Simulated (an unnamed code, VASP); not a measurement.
**KTe4 in VASP and in the unnamed code**

```
K Te
1.0
     3.03691    1.75336    6.19906
    -3.03691    1.75336    6.19906
     0.00000   -3.50672    6.19906
K Te
1 4
Direct
  0.50000 0.50000 0.50000
  0.30000 0.30000 0.30000
  0.10000 0.10000 0.10000
  0.90000 0.90000 0.90000
  0.70000 0.70000 0.70000
```

Alike in both runs: task relaxation of cell and atoms; functional PBE; k mesh 3 × 3 × 3; occupations gaussian, width 0.1 eV; no spin polarisation.

|  | VASP | unnamed code |
| --- | --- | --- |
| version | VASP 6.6.1 | unnamed code |
| potentials or method | VASP PAW PBE potentials, release 64 (K_sv, Te), cutoff 500 eV | scalar-relativistic, plane waves, PAW |
| valence electrons in the cell | 33 | 73 |

```tsv
	VASP	unnamed code	unnamed code less VASP
gap on the k mesh at the Fermi level, each at its own relaxed structure (eV)	none	none	-
relaxed volume (Å³/atom)	31.80	32.02	+0.216
relaxed cell length with the largest relative difference (Å)	6.518	6.539	+0.0206
```

A gap of «none» marks a metal or a gap that the smearing closes. VASP's potentials hold 33 valence electrons a cell and the unnamed code's 73, so a difference there can come from the potentials and not from the codes.

The k mesh is coarse, so the values compare programs but aren't converged. Spin-orbit coupling is off throughout. Noted on VASP's run: the volume moved by over 15 %.

Cost of the runs:

|  | VASP | unnamed code |
| --- | --- | --- |
| wall time | not given | 19 s |
| run on | 1 core | 1 thread |
| processor | AMD EPYC 7R43 (Zen 3) | Arm Neoverse V2 |
| launch command | `mpirun -np 1 vasp_std > vasp.out` | `dft run input.yaml --threads 1 --pin off --max-ram 2048MiB --backend cpu --events-out ev --progress --plain --runs-dir out` |

Each time is that of a single run on a shared host, so it is rough. The unnamed code's time covers its whole relaxation, of 6 steps. The unnamed code was a development build. These times show the scale of the cost.
